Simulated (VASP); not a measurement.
Wanted: the native input for a VASP 6.6.1 run.

```yaml
Task: single point
Functional: PBE
Potentials_or_basis: VASP PAW PBE potentials, release 64 (Si, O, C)
Cutoff: 520 eV
k_mesh: 1 × 1 × 1
Occupations: fermi-dirac, width 0.01 eV
Spin: no spin polarisation
Dipole_correction: no
Further_INCAR_settings: ALGO = Normal; EDIFF = 1e-06; NBANDS = 84
```

The structure of Si8CO16 (a cell with a defect) lies in POSCAR:

```
Si8CO16
1.0
    0.0000000000      5.0813926900      7.0944098900
    5.0813926900      0.0000000000      7.0944098900
    5.0813926900      5.0813926900      0.0000000000
Si O C
8 16 1
Direct
    0.3005045055      0.2266182655      0.4031451075
    0.7377222160      0.7374750396      0.9578365660
    0.0779269061      0.6632339630      0.1059901924
    0.5882542924      0.1507254228      0.6236914035
    0.4280660798      0.8090541510      0.3719685265
    0.8556237810      0.3363179212      0.9110033127
    0.0074906632     -0.0228437372      0.2974349930
    0.4826783293      0.4973573759      0.7925234500
    0.1362248315      0.2290598137      0.6293688231
    0.5641166725      0.7278843737      0.1559418279
    0.5025903117      0.3080627362      0.7649926903
    1.0209337107      0.7962458997      0.2588910139
    0.4271317573      0.2592968640      0.4755182207
    0.8719669944      0.7639487731      1.0296014514
    0.1998024447      0.8732294378      0.3994911320
    0.6144917367      0.4141787395      0.9642236843
    0.0004065423      0.1416436093      0.0789278105
    0.5351885182      0.6263678519      0.5670732714
    0.4281754684      0.0035235803      0.3488959451
    0.8749290430      0.5217902266      0.8786522178
    0.2443736691      0.6680277992      0.8960735181
    0.8009379665      0.1041404120      0.4629511662
    0.1737744477      0.4211517076      0.2287301656
    0.6237085862      0.9346688084      0.7735607125
   -0.0416090184      0.2651041398      0.6473581088
```

The input as run:

INCAR

```
SYSTEM = Si8CO16
PREC     = Accurate       ! precision mode
ENCUT    = 520            ! plane-wave cutoff, eV
EDIFF    = 1E-6           ! SCF threshold, eV
ISMEAR   = -1             ! smearing method
SIGMA    = 0.01           ! smearing width, eV
LREAL    = .FALSE.        ! projectors in reciprocal space
LASPH    = .TRUE.         ! aspherical terms in the spheres
NELM     = 120            ! most SCF steps
ALGO     = Normal         ! electronic algorithm
ISIF     = 2              ! what is computed and relaxed
LWAVE    = .FALSE.        ! write WAVECAR
LCHARG   = .FALSE.        ! write CHGCAR
GGA      = PE             ! functional
NBANDS   = 84             ! bands
GGA_COMPAT= .FALSE.
```

KPOINTS

```
Automatic mesh
0
G
  1 1 1
  0 0 0
```

Potentials or basis: VASP PAW PBE potentials, release 64 (Si, O, C).

Command:

```sh
$ cat potpaw_PBE.64/Si/POTCAR potpaw_PBE.64/O/POTCAR potpaw_PBE.64/C/POTCAR > POTCAR
$ mpirun -np 1 vasp_gam > vasp.out
```

Results of the run:

- Pressure: 2.6 GPa
- Largest force: 0.557 eV/Å

Caveat: the k points lie up to 0.98 Å⁻¹ apart, too coarse for converged energies, forces and pressures.

Wall time 65 s on 1 thread of Intel(R) Xeon(R) Processor (Emerald Rapids) (shared host), peak memory 0.56 GiB.
